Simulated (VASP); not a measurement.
# HfAs3 (Pm-3m) in VASP: notebook

HfAs3 is run at these levels: PBE; tasks: single point, relaxation of cell and atoms.

Everything below comes from runs of VASP 6.6.1. Logs are shortened: lines on timing, memory, paths and dates and some standing lists are left out, and cuts for length are marked.

### 1 The cell of the first run

The structure is cubic, space group Pm-3m (No. 221). Conventional cell: a = 5.157 Å, b = 5.157 Å, c = 5.157 Å, α = 90.00°, β = 90.00°, γ = 90.00°. Hf (site symmetry m-3m) has 6 As at 2.58 Å within 3.4 Å. Within 3.4 Å of As (site symmetry 4/mmm) lie 2 Hf at 2.58 Å.

### 2 Single point, PBE

Contents of INCAR:

```
SYSTEM = HfAs3
ALGO = Normal
EDIFF = 1E-6
ENCUT = 500
GGA = PE
GGA_COMPAT = .FALSE.
ISIF = 2
ISMEAR = 0
LASPH = .TRUE.
LCHARG = .TRUE.
LELF = .TRUE.
LREAL = .FALSE.
LVHAR = .TRUE.
LWAVE = .FALSE.
NBANDS = 20
NELM = 120
PREC = Accurate
SIGMA = 0.1
```

Contents of KPOINTS:

```
k-points
0
G
  10 10 10
  0 0 0
```

Contents of POSCAR:

```
HfAs3
1.0
    5.1571853929      0.0000000000      0.0000000000
    0.0000000000      5.1571853929      0.0000000000
    0.0000000000      0.0000000000      5.1571853929
Hf As
1 3
Direct
    0.0000000000      0.0000000000      0.0000000000
    0.5000000000      0.0000000000      0.0000000000
    0.0000000000      0.5000000000      0.0000000000
    0.0000000000      0.0000000000      0.5000000000
```

Potentials or basis: VASP PAW PBE potentials, release 64 (Hf_pv, As).

Started as:

```sh
$ cat potpaw_PBE.64/Hf_pv/POTCAR potpaw_PBE.64/As/POTCAR > POTCAR
$ mpirun -np 1 vasp_std > vasp.out
```

OUTCAR:

```text
SYSTEM = HfAs3
   EDIFF = 1E-6
   ENCUT = 500
   GGA = PE
   ISIF = 2
   ISMEAR = 0
   LASPH = .TRUE.
   LREAL = .FALSE.
   NELM = 120
   PREC = Accurate

 ion  position               nearest neighbor table
   1  0.000  0.000  0.000-   2 2.58   3 2.58   4 2.58   4 2.58   3 2.58   2 2.58
   2  0.500  0.000  0.000-   1 2.58   1 2.58
   3  0.000  0.500  0.000-   1 2.58   1 2.58
   4  0.000  0.000  0.500-   1 2.58   1 2.58

  LATTYP: Found a simple cubic cell.
 ALAT       =     5.1571853929

  Lattice vectors:

 A1 = (   5.1571853929,   0.0000000000,   0.0000000000)
 A2 = (   0.0000000000,   5.1571853929,   0.0000000000)
 A3 = (   0.0000000000,   0.0000000000,   5.1571853929)

Analysis of symmetry for initial positions (statically):
=====================================================================
 Subroutine PRICEL returns:
 Original cell was already a primitive cell.

 Routine SETGRP: Setting up the symmetry group for a
 simple cubic supercell.

 Subroutine GETGRP returns: Found 48 space group operations
 (whereof 48 operations were pure point group operations)
 out of a pool of 48 trial point group operations.

The static configuration has the point symmetry O_h .

Analysis of symmetry for dynamics (positions and initial velocities):
=====================================================================
 Subroutine PRICEL returns:
 Original cell was already a primitive cell.

 Routine SETGRP: Setting up the symmetry group for a
 simple cubic supercell.

 Subroutine GETGRP returns: Found 48 space group operations
 (whereof 48 operations were pure point group operations)
 out of a pool of 48 trial point group operations.

The dynamic configuration has the point symmetry O_h .

 Subroutine INISYM returns: Found 48 space group operations
 (whereof 48 operations are pure point group operations),
 and found     1 'primitive' translations

----------------------------------------------------------------------------------------

                                     Primitive cell

  volume of cell :     137.1634

  direct lattice vectors                    reciprocal lattice vectors
     5.157185393  0.000000000  0.000000000     0.193904218  0.000000000  0.000000000
     0.000000000  5.157185393  0.000000000     0.000000000  0.193904218  0.000000000
     0.000000000  0.000000000  5.157185393     0.000000000  0.000000000  0.193904218

  length of vectors
     5.157185393  5.157185393  5.157185393     0.193904218  0.193904218  0.193904218

  position of ions in fractional coordinates (direct lattice)
     0.000000000  0.000000000  0.000000000
     0.500000000  0.000000000  0.000000000
     0.000000000  0.500000000  0.000000000
     0.000000000  0.000000000  0.500000000

  ion indices of the primitive-cell ions
   primitive index   ion index
                 1           1
                 2           2
                 3           3
                 4           4

----------------------------------------------------------------------------------------

 KPOINTS: k-points

Automatic generation of k-mesh.
 Grid dimensions read from file:
 generate k-points for:   10   10   10

 Generating k-lattice:

  Cartesian coordinates                     Fractional coordinates (reciprocal lattice)
     0.019390422  0.000000000  0.000000000     0.100000000  0.000000000  0.000000000
     0.000000000  0.019390422  0.000000000     0.000000000  0.100000000  0.000000000
     0.000000000  0.000000000  0.019390422     0.000000000  0.000000000  0.100000000

  Length of vectors
     0.019390422  0.019390422  0.019390422

  Shift w.r.t. Gamma in fractional coordinates (k-lattice)
     0.000000000  0.000000000  0.000000000

 Subroutine IBZKPT returns following result:
 ===========================================

 Found     56 irreducible k-points:

 Following reciprocal coordinates:
            Coordinates               Weight
  0.000000  0.000000  0.000000      1.000000
  0.100000  0.000000  0.000000      6.000000
  0.200000  0.000000  0.000000      6.000000
  0.300000  0.000000  0.000000      6.000000
  0.400000  0.000000  0.000000      6.000000
  0.500000  0.000000  0.000000      3.000000
[... 16 lines left out ...]
  0.200000  0.100000  0.100000     24.000000
  0.300000  0.100000  0.100000     24.000000
 [... further k-points ...]
   k-points           NKPTS =     56   k-points in BZ     NKDIM =     56   number of bands    NBANDS=     20
   number of dos      NEDOS =    301   number of ions     NIONS =      4
   total plane-waves  NPLWV =  64000
   dimension x,y,z NGX =    40 NGY =   40 NGZ =   40
   dimension x,y,z NGXF=    80 NGYF=   80 NGZF=   80
   ions per type =               1   3
   NGX,Y,Z   is equivalent  to a cutoff of  12.89, 12.89, 12.89 a.u.
   NGXF,Y,Z  is equivalent  to a cutoff of  25.79, 25.79, 25.79 a.u.
 SYSTEM =  HfAs3
   PREC   = accura    normal or accurate (medium, high low for compatibility)
   ISTART =      0    job   : 0-new  1-cont  2-samecut
   ICHARG =      2    charge: 1-file 2-atom 10-const
   ISPIN  =      1    spin polarized calculation?
   LNONCOLLINEAR =      F non collinear calculations
   LSORBIT =      F    spin-orbit coupling
   LASPH  =      T    aspherical Exc in radial PAW
   ENCUT  =  500.0 eV  36.75 Ry    6.06 a.u.   9.40  9.40  9.40*2*pi/ulx,y,z
   NELM   =    120;   NELMIN=  2; NELMDL= -5     # of ELM steps
   EDIFF  = 0.1E-05   stopping-criterion for ELM
   LREAL  =      F    real-space projection
   EDIFFG = 0.1E-04   stopping-criterion for IOM
   NSW    =      0    number of steps for IOM
   IBRION =     -1    ionic relax: 0-MD 1-quasi-New 2-CG
   NFREE  =      0    steps in history (QN), initial steepest desc. (CG)
   ISIF   =      2    stress and relaxation
   ISYM   =      2    0-nonsym 1-usesym 2-fastsym
   POTIM  = 0.5000    time-step for ionic-motion
   TEBEG  =    0.0;   TEEND  =   0.0 temperature during run
   PSTRESS=    0.0 pullay stress
   NELECT =      25.0000    total number of electrons
   NUPDOWN=      -1.0000    fix difference up-down
   EMIN   =  10.00;   EMAX   =-10.00  energy-range for DOS
   EFERMI =   0.00;   METHOD = LEGACY
   ISMEAR =     0;   SIGMA  =   0.10  broadening in eV -4-tet -1-fermi 0-gaus
   EFERMI_NEDOS =   21; number of points for ismear=-14 and -15
   IALGO  =     38    algorithm
   IMIX   =      4    mixing-type and parameters
     AMIX     =   0.40;   BMIX     =  1.00
     AMIX_MAG =   1.60;   BMIX_MAG =  1.00
  volume/ion in A,a.u.               =      34.29       231.41
  Fermi-wavevector in a.u.,A,eV,Ry     =   0.928201  1.754046 11.722199  0.861557
  Thomas-Fermi vector in A             =   2.054352
   LORBIT       =      0    0 simple, 1 ext, 2 COOP (PROOUT), +10 PAW based schemes
   GGA     = PE    functional components
   LHFCALC =     F    Hartree Fock is set to
   AEXX    =    0.0000 exact exchange contribution
   IVDW    =     0    specifies the selected vdW correction
   LEPSILON=     F    determine dielectric tensor
   LRPA    =     F    only Hartree local field effects (RPA)
 non-spin polarized calculation
 Gauss-broadening in eV      SIGMA  =   0.10
  energy-cutoff  :      500.00
  volume of cell :      137.16
 maximum number of plane-waves:      3514
 NGX is ok and might be reduce to    40

 number of electron      25.0000000 magnetization

 Free energy of the ion-electron system (eV)
  ---------------------------------------------------
  ext. energy  EPLUGINS =         0.00000000
  ---------------------------------------------------
  free energy    TOTEN  =       -22.90869833 eV

  energy without entropy =      -22.89221731  energy(sigma->0) =      -22.90045782

 E-fermi :   1.0094     XC(G=0):  -7.8632

 val. band max:        0.9849074247   @ k =   0.1000   0.0000   0.0000
 cond. band min:       1.0178508815   @ k =   0.2000   0.2000   0.0000
 fundamental gap:      0.0329434567
 Fermi energy:         1.0093596255

 k-point     1 :       0.0000    0.0000    0.0000
  band No.  band energies     occupation
      1     -29.2347      2.00000
      2     -29.2347      2.00000
      3     -29.2347      2.00000
      4     -10.3839      2.00000
      5      -8.7982      2.00000
      6      -8.7982      2.00000
[... 12 lines left out ...]
     19       4.6855      0.00000
     20       4.9795      0.00000

 k-point     2 :       0.1000    0.0000    0.0000
  band No.  band energies     occupation
      1     -29.2350      2.00000
      2     -29.2347      2.00000
      3     -29.2347      2.00000
      4     -10.3464      2.00000
      5      -8.8000      2.00000
      6      -8.7957      2.00000
[... 12 lines left out ...]
     19       4.8029      0.00000
     20       4.9871      0.00000

 k-point     3 :       0.2000    0.0000    0.0000
  band No.  band energies     occupation
      1     -29.2355      2.00000
      2     -29.2346      2.00000
      3     -29.2346      2.00000
      4     -10.2439      2.00000
      5      -8.8068      2.00000
      6      -8.7894      2.00000
[... 12 lines left out ...]
     19       5.0035      0.00000
     20       5.0194      0.00000

 k-point     4 :       0.3000    0.0000    0.0000
  band No.  band energies     occupation
      1     -29.2362      2.00000
      2     -29.2344      2.00000
      3     -29.2344      2.00000
      4     -10.1068      2.00000
      5      -8.8208      2.00000
      6      -8.7815      2.00000
[... 429 lines left out ...]
 k-point    23 :       0.2000    0.1000    0.1000
  band No.  band energies     occupation
      1     -29.2354      2.00000
      2     -29.2347      2.00000
      3     -29.2347      2.00000
      4     -10.1653      2.00000
      5      -8.8015      2.00000
      6      -8.7895      2.00000
[... 12 lines left out ...]
     19       5.4053      0.00000
     20       5.5369      0.00000

 k-point    24 :       0.3000    0.1000    0.1000
  band No.  band energies     occupation
      1     -29.2361      2.00000
      2     -29.2346      2.00000
      3     -29.2346      2.00000
      4     -10.0247      2.00000
      5      -8.8130      2.00000
      6      -8.7808      2.00000
[... 12 lines left out ...]
     19       5.5487      0.00000
     20       5.6361      0.00000

 [... further k-points ...]

------------------------ aborting loop because EDIFF is reached ----------------------------------------

  FORCE on cell =-STRESS in cart. coord.  units (eV):
  Direction    XX          YY          ZZ          XY          YZ          ZX
  --------------------------------------------------------------------------------------
  -------------------------------------------------------------------------------------
  Total       -0.0025400     -0.0025400     -0.0025400      0.0000000     -0.0000000      0.0000000
  in kB       -0.0296687     -0.0296687     -0.0296687      0.0000000     -0.0000000      0.0000000
  external PRESSURE =      -0.0296687 kB  Pullay stress =       0.0000000 kB

 VOLUME and BASIS-vectors are now :
 -----------------------------------------------------------------------------
  energy-cutoff  :      500.00
  volume of cell :      137.16
      direct lattice vectors                 reciprocal lattice vectors
     5.157185393  0.000000000  0.000000000     0.193904218  0.000000000  0.000000000
     0.000000000  5.157185393  0.000000000     0.000000000  0.193904218  0.000000000
     0.000000000  0.000000000  5.157185393     0.000000000  0.000000000  0.193904218

 POSITION                                       TOTAL-FORCE (eV/Angst)
 -----------------------------------------------------------------------------------
      0.00000      0.00000      0.00000         0.000000      0.000000      0.000000
      2.57859      0.00000      0.00000         0.000000      0.000000      0.000000
      0.00000      2.57859      0.00000         0.000000      0.000000      0.000000
      0.00000      0.00000      2.57859         0.000000      0.000000      0.000000
 -----------------------------------------------------------------------------------
    total drift:                               -0.000000     -0.000000     -0.000000

  FREE ENERGIE OF THE ION-ELECTRON SYSTEM (eV)
  ---------------------------------------------------
  free  energy   TOTEN  =       -22.9086983276 eV

  energy  without entropy=      -22.8922173106  energy(sigma->0) =      -22.90045782
```

Wall time 3.5 min (1 thread of Intel Xeon 8481C, shared host); peak memory 0.32 GiB.

Results:

* Free energy: -22.9087 eV
* Pressure: 0.0 GPa
* Band gap on the k mesh: zero (an odd number of electrons rules out a gap without spin polarisation)

Caveat: spin-orbit coupling is left out, which moves the levels of the heavy elements; an odd number of electrons without spin polarisation forces a metal; a magnetic or distorted state may lie lower.

### 3 Single point, PBE

This run uses another cell than the first one, of 25.88 Å³/atom.

Contents of INCAR:

```
PREC     = Accurate       # precision mode
ENCUT    = 500            # plane-wave cutoff, eV
EDIFF    = 1E-6           # SCF threshold, eV
ISMEAR   = 0              # smearing method
SIGMA    = 0.1            # smearing width, eV
LREAL    = F              # projectors in reciprocal space
LASPH    = T              # aspherical terms in the spheres
NELM     = 120            # most SCF steps
ALGO     = Normal         # electronic algorithm
ISIF     = 2              # what is computed and relaxed
LWAVE    = F              # write WAVECAR
LCHARG   = T              # write CHGCAR
GGA      = PE             # functional
LELF     = T              # ELF
LVHAR    = T            
NBANDS   = 20             # bands
GGA_COMPAT= F
```

Contents of KPOINTS:

```
Automatic mesh
0
Gamma
  4 4 4
```

Contents of POSCAR:

```
HfAs3
1.0
    4.6956731446      0.0000000000      0.0000000000
    0.0000000000      4.6956731446      0.0000000000
    0.0000000000      0.0000000000      4.6956731446
Hf As
1 3
Direct
    0.0000000000      0.0000000000      0.0000000000
    0.5000000000      0.0000000000      0.0000000000
    0.0000000000      0.5000000000      0.0000000000
    0.0000000000      0.0000000000      0.5000000000
```

Potentials or basis: VASP PAW PBE potentials, release 64 (Hf_pv, As).

Started as:

```sh
$ cat potpaw_PBE.64/Hf_pv/POTCAR potpaw_PBE.64/As/POTCAR > POTCAR
$ mpirun -np 1 vasp_std > vasp.out
```

Wall time 25 s (1 thread of Intel Xeon 8481C, shared host); peak memory 0.21 GiB.

It converged, with:

* Free energy: -20.8102 eV
* Pressure: 25.2 GPa
* Band gap on the k mesh: zero (an odd number of electrons rules out a gap without spin polarisation)

Levels at points of the mesh, in eV from the Fermi level:
| k point | band 8 | band 9 | band 10 | band 11 | band 12 | band 13 | band 14 | band 15 | band 16 | band 17 |
| --- | --- | --- | --- | --- | --- | --- | --- | --- | --- | --- |
| (0.00, 0.00, 0.00) | -2.76 | -2.76 | 0.35 | 0.35 | 0.35 | 0.78 | 0.78 | 0.78 | 2.27 | 2.27 |
| (0.50, 0.00, 0.00) | -2.38 | -2.38 | -1.94 | -1.94 | -1.38 | -0.56 | 0.87 | 1.74 | 1.74 | 5.16 |
| (0.50, 0.50, 0.00) | -4.50 | -3.22 | -2.27 | -2.27 | -0.87 | -0.87 | -0.46 | 2.75 | 4.83 | 5.31 |
| (0.50, 0.50, 0.50) | -4.36 | -4.36 | -4.36 | -3.18 | -3.18 | 2.80 | 2.80 | 2.80 | 3.39 | 5.20 |

Caveat: the cell stands under pressure; spin-orbit coupling is left out, which moves the levels of the heavy elements; an odd number of electrons without spin polarisation forces a metal; a magnetic or distorted state may lie lower.

### 4 Relaxation of cell and atoms, PBE

This run uses another cell than the first one, of 25.88 Å³/atom.

Contents of INCAR:

```
PREC = Accurate
ENCUT = 500
EDIFF = 1E-7
ISMEAR = 0
SIGMA = 0.1
LREAL = F
LASPH = T
NELM = 120
ALGO = Normal
ISIF = 3
LWAVE = F
LCHARG = F
GGA = PE
IBRION = 2
NSW = 90
EDIFFG = -0.04
GGA_COMPAT = F
NELMIN = 4
```

KPOINTS is that of step 3.

POSCAR is that of step 3.

Started as:

```sh
$ cat potpaw_PBE.64/Hf_pv/POTCAR potpaw_PBE.64/As/POTCAR > POTCAR
$ mpirun -np 1 vasp_std > vasp.out
```

It took 82 s on 1 thread of Intel Xeon 8481C, shared host; peak memory 0.21 GiB.

Results (log left out):

```
Free energy                           : -22.9170 eV
Relaxed volume                        : 34.37 Å³/atom
Relaxed cell                          : a = 5.161 Å, b = 5.161 Å, c = 5.161 Å, α = 90.00°, β = 90.00°, γ = 90.00°
Space group after relaxing (to 0.1 Å) : Pm-3m (No. 221)
Energy gained by relaxing             : 526.7 meV/atom
Ionic steps                           : 4
Pressure after relaxing               : -0.1 GPa
Band gap on the k mesh                : zero (an odd number of electrons rules out a gap without spin polarisation)
```

Step by step:
```csv
step,energy change (eV),largest force (eV/Å),pressure (GPa),volume (Å³)
1,0.0000,0.0000,25.21,103.54
2,-0.9183,0.0000,-7.59,177.35
3,-2.1059,0.0000,-0.35,138.24
4,-2.1069,0.0000,-0.07,137.48
```

Final structure:
```yaml
crystal:
  lattice:
    - [5.16120, 0.00000, 0.00000]
    - [0.00000, 5.16120, 0.00000]
    - [0.00000, 0.00000, 5.16120]
  atoms:
    - { symbol: Hf, position: [0.00000, 0.00000, 0.00000] }
    - { symbol: As, position: [0.50000, 0.00000, 0.00000] }
    - { symbol: As, position: [0.00000, 0.50000, 0.00000] }
    - { symbol: As, position: [0.00000, 0.00000, 0.50000] }
```

Levels at points of the mesh, in eV from the Fermi level:
```csv
k point,band 9,band 10,band 11,band 12,band 13,band 14,band 15,band 16
"(0.00, 0.00, 0.00)",-2.27,0.39,0.39,0.39,1.32,1.32,1.37,1.37
"(0.50, 0.00, 0.00)",-1.73,-1.42,-1.42,-0.99,-0.12,1.06,1.06,1.37
"(0.50, 0.50, 0.00)",-2.44,-1.36,-1.36,-0.93,-0.52,-0.52,1.96,4.26
"(0.50, 0.50, 0.50)",-2.92,-2.92,-2.42,-2.42,1.98,1.98,1.98,4.51
```

Caveat: the volume moved by over 15 % at a fixed basis, so the end points are rough; spin-orbit coupling is left out, which moves the levels of the heavy elements; an odd number of electrons without spin polarisation forces a metal; a magnetic or distorted state may lie lower.

### 5 Overview

```tsv
task	cell	k mesh	gap on the mesh (eV)	pressure (GPa)
single point	a = 5.157 Å, 4 atoms	10 × 10 × 10	none	0.0
single point	a = 4.696 Å, 4 atoms	4 × 4 × 4	none	25.2
relaxation of cell and atoms	relaxed from a = 4.696 Å, 4 atoms	4 × 4 × 4	none	-0.1
```

Alike in all rows: level PBE; potentials or basis VASP PAW PBE potentials, release 64 (Hf_pv, As); no spin polarisation; cutoff (eV) 500; smearing gaussian 0.1 eV.

Caveats: spin-orbit coupling is left out, which moves the levels of the heavy elements; an odd number of electrons without spin polarisation forces a metal; a magnetic or distorted state may lie lower; the cell stands under pressure (at least some runs); the volume moved by over 15 % at a fixed basis, so the end points are rough (at least some runs).

Total energies depend on the potentials used, so only differences within one code and one set of settings carry meaning.

The gap in the log of VASP goes by the Fermi energy; the results here count the filled bands.